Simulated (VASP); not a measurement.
A run of VASP 6.6.1:

Contents of INCAR:

```
PREC = Accurate
ENCUT = 520
EDIFF = 1E-7
ISMEAR = 0
SIGMA = 0.02
LREAL = Auto
LASPH = T
NELM = 150
ALGO = Normal
ISIF = 2
LWAVE = F
LCHARG = F
ISPIN = 2
MAGMOM = 0 0 0 0 0 0 0 0 0 0 0 0 0 0 0 0 0 0 0.13
LORBIT = 11
GGA = PE
NBANDS = 57
```

The input KPOINTS:

```
Automatic mesh
0
Gamma
  2 2 1
```

POSCAR

```
C
1.0
    7.3980000000      0.0000000000      0.0000000000
   -3.6990000000      6.4068560000      0.0000000000
    0.0000000000      0.0000000000     13.0000000000
C
19
Direct
   -0.0039136387     -0.0021300619      0.0736350000
    0.2178360000      0.1074611323      0.0720675385
    0.0014756541      0.3353022138      0.0714823077
    0.2236952685      0.4462269793      0.0744853077
    0.0016112471      0.6678353626      0.0675073077
    0.2220599818      0.7783919289      0.0706845385
    0.3257771326     -0.0023059672      0.0746340769
    0.5481515185      0.1105014691      0.0980188462
    0.3327228224      0.3324964694      0.0768076154
    0.5522930122      0.4458306851      0.0776310769
    0.3331504781      0.6665423727      0.0766878462
    0.5560004038      0.7793095397      0.0817668462
    0.6675051053      0.0004495185      0.0865532308
    0.8858527924      0.1100464877      0.0780936154
    0.6752950717      0.3426988214      0.0837196923
    0.8971740571      0.4486162948      0.0663476923
    0.6653863733      0.6680036199      0.0787390000
    0.8876008440      0.7776580276      0.0742895385
    0.6096162781      0.2648378549      0.1924260000
```

Potentials or basis: VASP PAW PBE potentials, release 64 (C).

Run with:

```console
$ cat potpaw_PBE.64/C/POTCAR > POTCAR
$ mpirun -np 1 vasp_std > vasp.out
```

Hardware: 1 thread of Intel Xeon 8259CL (shared host).

Question: How long does it take, and how much memory?

Answer: Run time: 16 min on 1 thread of Intel Xeon 8259CL, with other jobs on the host, peak memory 0.9 GiB. Counts: scf iterations 30, k points 4.
